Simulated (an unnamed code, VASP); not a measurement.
InP in VASP and in the unnamed code

The input INCAR:

```
PREC = Accurate
ENCUT = 400
EDIFF = 1E-6
ISMEAR = 0
SIGMA = 0.02
LREAL = F
LASPH = T
NELM = 120
ALGO = Normal
ISIF = 2
LWAVE = F
LCHARG = F
LDIPOL = T
IDIPOL = 3
DIPOL = 0.5 0.5 0.500
GGA = CA
NBANDS = 16
GGA_COMPAT = F
NELMDL = -8
```

The input KPOINTS:

```
regular mesh
0
Gamma
  9 9 1
```

The input POSCAR:

```
InP
1.0
    4.2780000000      0.0000000000      0.0000000000
   -2.1390000000      3.7048566774      0.0000000000
    0.0000000000      0.0000000000     28.0000000000
In P
1 1
Direct
    0.3333333333      0.6666666667      0.5051071429
    0.6666666667      0.3333333333      0.4948928571
```

Input for the unnamed code:

```yaml
crystal:
  lattice:
    - [4.278, 0.0, 0.0]
    - [-2.139, 3.7048566774, 0.0]
    - [0.0, 0.0, 28.0]
  atoms:
    - { symbol: In, position: [0.3333333333, 0.6666666667, 0.5051071429] }
    - { symbol: P, position: [0.6666666667, 0.3333333333, 0.4948928571] }
  periodic: [true, true, false]
basis:
  ecutwfc: 420
kpoints:
  mp_grid: { grid: [9, 9, 1] }
hamiltonian:
  xc: lda
scf:
  occupations: { method: gaussian, width: 0.02 }
output:
  forces: true
  stress: true
  eigenvalues: true
```

Alike in both runs: task single point; functional LDA; k mesh 9 × 9 × 1; occupations gaussian, width 0.02 eV; no spin polarisation.

```csv
,VASP,unnamed code
version,VASP 6.6.1,unnamed code
potentials or method,"VASP PAW LDA potentials, release 64 (In_d, P), cutoff 400 eV","scalar-relativistic, plane waves, PAW"
valence electrons in the cell,18,18
```

```tsv
	VASP	unnamed code	unnamed code less VASP
gap on the k mesh at the Fermi level (eV)	0.28	0.25	-0.036
least direct gap on the mesh (eV)	0.83	0.81	-0.025
rms of the force components (eV/Å)	0.020	0.023	+0.0022
```

LDA's correlation is that of Perdew and Zunger in VASP and of Perdew and Wang (1992) in the unnamed code. Atom by atom the forces differ by 0.002 eV/Å (rms over components).

Run times:

- unnamed code: 7.3 s of wall time on 1 thread of an Arm Neoverse V2, started by `dft run input.yaml --threads 1 --pin off --max-ram 3072MiB --backend cpu --events-out ev --progress --plain --runs-dir out`.

Each run was timed once on a shared host, so it is rough. A run may also have computed things that aren't shown. The unnamed code was a development build.
